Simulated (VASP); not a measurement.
# Be2ZnSe3 (Cmmm) in VASP: single point with PBE

Aim: the single point of Be2ZnSe3 with PBE.

Program: VASP 6.6.1. These are calculated values, not measurements. Logs are shortened: lines on timing, memory, paths and dates and some standing lists are left out, and cuts for length are marked.

**1. The cell of the first run**

It takes space group Cmmm (No. 65, orthorhombic). Conventional cell: a = 6.182 Å, b = 11.198 Å, c = 3.358 Å, α = 90.00°, β = 90.00°, γ = 90.00°. Be (site symmetry 2/m) has 6 Se at 2.33 to 3.20 Å and 2 Be at 3.09 Å within 3.2 Å. Zn (site symmetry mmm) has 2 Se at 2.31 Å within 3.0 Å. Se (site symmetry m2m) has 1 Zn at 2.31 Å and 4 Be at 2.33 Å within 3.0 Å. Within 4.3 Å of Se (site symmetry mmm) lie 4 Be at 3.20 Å and 14 Se at 3.36 to 4.21 Å and 4 Zn at 3.52 Å.

**2. Single point, PBE**

Input file INCAR:

```
SYSTEM = Be2ZnSe3
ALGO = Normal
EDIFF = 1E-6
ENCUT = 600
GGA = PE
GGA_COMPAT = .FALSE.
ISIF = 2
ISMEAR = -1
LASPH = .TRUE.
LCHARG = .FALSE.
LREAL = .FALSE.
LWAVE = .FALSE.
NBANDS = 26
NELM = 120
PREC = Accurate
SIGMA = 0.1
```

Input file KPOINTS:

```
k-points
0
G
  8 8 12
  0 0 0
```

Input file POSCAR:

```
Be2ZnSe3
1.0
    3.0910267201     -5.5989395734      0.0000000000
    3.0910267201      5.5989395734      0.0000000000
    0.0000000000      0.0000000000      3.3584273403
Be Zn Se
2 1 3
Direct
    0.5000000000      0.0000000000      0.5000000000
    0.0000000000      0.5000000000      0.5000000000
    0.0000000000      0.0000000000      0.0000000000
    0.7939250831      0.2060749169      0.0000000000
    0.2060749169      0.7939250831      0.0000000000
    0.5000000000      0.5000000000      0.5000000000
```

Potentials or basis: VASP PAW PBE potentials, release 64 (Be, Zn, Se).

The run is started by

```console
$ cat potpaw_PBE.64/Be/POTCAR potpaw_PBE.64/Zn/POTCAR potpaw_PBE.64/Se/POTCAR > POTCAR
$ mpirun -np 1 vasp_std > vasp.out
```

OUTCAR:

```text
SYSTEM = Be2ZnSe3
   EDIFF = 1E-6
   ENCUT = 600
   GGA = PE
   ISIF = 2
   ISMEAR = -1
   LASPH = .TRUE.
   LREAL = .FALSE.
   NELM = 120
   PREC = Accurate

 ion  position               nearest neighbor table
   1  0.500  0.000  0.500-   4 2.33   5 2.33   4 2.33   5 2.33
   2  0.000  0.500  0.500-   4 2.33   5 2.33   4 2.33   5 2.33
   3  0.000  0.000  0.000-   4 2.31   5 2.31
   4  0.794  0.206  0.000-   3 2.31   2 2.33   1 2.33   1 2.33   2 2.33
   5  0.206  0.794  0.000-   3 2.31   2 2.33   1 2.33   1 2.33   2 2.33
   6  0.500  0.500  0.500-

  LATTYP: Found a base centered orthorhombic cell.
 ALAT       =     6.1820534402
 B/A-ratio  =     1.8113526929
 C/A-ratio  =     0.5432543366

  Lattice vectors:

 A1 = (   3.0910267201,  -5.5989395734,   0.0000000000)
 A2 = (   3.0910267201,   5.5989395734,   0.0000000000)
 A3 = (   0.0000000000,   0.0000000000,   3.3584273403)

Analysis of symmetry for initial positions (statically):
=====================================================================
 Subroutine PRICEL returns:
 Original cell was already a primitive cell.

 Routine SETGRP: Setting up the symmetry group for a
 base centered orthorhombic supercell.

 Subroutine GETGRP returns: Found  8 space group operations
 (whereof  8 operations were pure point group operations)
 out of a pool of  8 trial point group operations.

The static configuration has the point symmetry D_2h.

Analysis of symmetry for dynamics (positions and initial velocities):
=====================================================================
 Subroutine PRICEL returns:
 Original cell was already a primitive cell.

 Routine SETGRP: Setting up the symmetry group for a
 base centered orthorhombic supercell.

 Subroutine GETGRP returns: Found  8 space group operations
 (whereof  8 operations were pure point group operations)
 out of a pool of  8 trial point group operations.

The dynamic configuration has the point symmetry D_2h.

 Subroutine INISYM returns: Found  8 space group operations
 (whereof  8 operations are pure point group operations),
 and found     1 'primitive' translations

----------------------------------------------------------------------------------------

                                     Primitive cell

  volume of cell :     116.2451

[... 95 lines left out ...]
   NELM   =    120;   NELMIN=  2; NELMDL= -5     # of ELM steps
   EDIFF  = 0.1E-05   stopping-criterion for ELM
   LREAL  =      F    real-space projection
   EDIFFG = 0.1E-04   stopping-criterion for IOM
   NSW    =      0    number of steps for IOM
   IBRION =     -1    ionic relax: 0-MD 1-quasi-New 2-CG
   NFREE  =      0    steps in history (QN), initial steepest desc. (CG)
   ISIF   =      2    stress and relaxation
   ISYM   =      2    0-nonsym 1-usesym 2-fastsym
   POTIM  = 0.5000    time-step for ionic-motion
   TEBEG  =    0.0;   TEEND  =   0.0 temperature during run
   PSTRESS=    0.0 pullay stress
   NELECT =      34.0000    total number of electrons
   NUPDOWN=      -1.0000    fix difference up-down
   EMIN   =  10.00;   EMAX   =-10.00  energy-range for DOS
   EFERMI =   0.00;   METHOD = LEGACY
   ISMEAR =    -1;   SIGMA  =   0.10  broadening in eV -4-tet -1-fermi 0-gaus
   EFERMI_NEDOS =   21; number of points for ismear=-14 and -15
   IALGO  =     38    algorithm
   IMIX   =      4    mixing-type and parameters
     AMIX     =   0.40;   BMIX     =  1.00
     AMIX_MAG =   1.60;   BMIX_MAG =  1.00
  volume/ion in A,a.u.               =      19.37       130.74
  Fermi-wavevector in a.u.,A,eV,Ry     =   1.086700  2.053565 16.067348  1.180917
  Thomas-Fermi vector in A             =   2.222843
   LORBIT       =      0    0 simple, 1 ext, 2 COOP (PROOUT), +10 PAW based schemes
   GGA     = PE    functional components
   LHFCALC =     F    Hartree Fock is set to
   AEXX    =    0.0000 exact exchange contribution
   IVDW    =     0    specifies the selected vdW correction
   LEPSILON=     F    determine dielectric tensor
   LRPA    =     F    only Hartree local field effects (RPA)
 non-spin polarized calculation
  energy-cutoff  :      600.00
  volume of cell :      116.25
 maximum number of plane-waves:      3911
 NGX is ok and might be reduce to    54

 number of electron      33.9999996 magnetization

 Free energy of the ion-electron system (eV)
  ---------------------------------------------------
  ext. energy  EPLUGINS =         0.00000000
  ---------------------------------------------------
  free energy    TOTEN  =       -18.93083198 eV

  energy without entropy =      -18.89636421  energy(sigma->0) =      -18.91359809

 E-fermi :   4.0462     XC(G=0):  -9.5074

 val. band max:        4.0242957659   @ k =  -0.3750   0.3750   0.5000
 cond. band min:       4.0545454844   @ k =   0.3750   0.3750   0.0833
 fundamental gap:      0.0302497185
 Fermi energy:         4.0461619678

 k-point     1 :       0.0000    0.0000    0.0000
  band No.  band energies     occupation
      1     -11.6979      2.00000
      2     -10.4538      2.00000
      3      -8.3216      2.00000
      4      -4.5015      2.00000
      5      -4.3175      2.00000
      6      -4.0991      2.00000
[... 685 lines left out ...]
     25       9.4769      0.00000
     26      10.5322      0.00000

 [... further k-points ...]

------------------------ aborting loop because EDIFF is reached ----------------------------------------

  FORCE on cell =-STRESS in cart. coord.  units (eV):
  Direction    XX          YY          ZZ          XY          YZ          ZX
  --------------------------------------------------------------------------------------
  -------------------------------------------------------------------------------------
  Total        0.0725652      0.1465944      0.1298403      0.0000000      0.0000000      0.0000000
  in kB        1.0001479      2.0204754      1.7895577      0.0000000      0.0000000      0.0000000
  external PRESSURE =       1.6033937 kB  Pullay stress =       0.0000000 kB

 VOLUME and BASIS-vectors are now :
 -----------------------------------------------------------------------------
  energy-cutoff  :      600.00
  volume of cell :      116.25
      direct lattice vectors                 reciprocal lattice vectors
     3.091026720 -5.598939573  0.000000000     0.161758550 -0.089302625  0.000000000
     3.091026720  5.598939573  0.000000000     0.161758550  0.089302625  0.000000000
     0.000000000  0.000000000  3.358427340     0.000000000  0.000000000  0.297758414

 POSITION                                       TOTAL-FORCE (eV/Angst)
 -----------------------------------------------------------------------------------
      1.54551     -2.79947      1.67921        -0.000000     -0.000000     -0.000000
      1.54551      2.79947      1.67921         0.000000     -0.000000     -0.000000
      0.00000      0.00000      0.00000        -0.000000     -0.000000     -0.000000
      3.09103     -3.29134      0.00000        -0.000000      0.029944     -0.000000
      3.09103      3.29134      0.00000        -0.000000     -0.029944      0.000000
      3.09103      0.00000      1.67921         0.000000      0.000000     -0.000000
 -----------------------------------------------------------------------------------
    total drift:                                0.000000     -0.000000     -0.000000

  FREE ENERGIE OF THE ION-ELECTRON SYSTEM (eV)
  ---------------------------------------------------
  free  energy   TOTEN  =       -18.9308319756 eV

  energy  without entropy=      -18.8963642078  energy(sigma->0) =      -18.91359809
```

It took 8.6 min on 1 thread of Oxide Virtual Turin-like, shared host; peak memory 0.62 GiB.

What came out:

```
Free energy            : -18.9308 eV
Pressure               : 0.2 GPa
Largest force          : 0.030 eV/Å
Band gap on the k mesh : zero (bands 17 and 18 overlap by 2.10 eV)
```

Forces on the atoms (eV/Å):
```
Be   0.000  0.000  0.000
Be   0.000  0.000  0.000
Zn   0.000  0.000  0.000
Se   0.000  0.030  0.000
Se   0.000 -0.030  0.000
Se   0.000  0.000  0.000
```

Stress tensor (GPa, compression positive):
```
0.10 0.00 0.00
0.00 0.20 0.00
0.00 0.00 0.18
```

The gap in the log of VASP goes by the Fermi energy; the results here count the filled bands.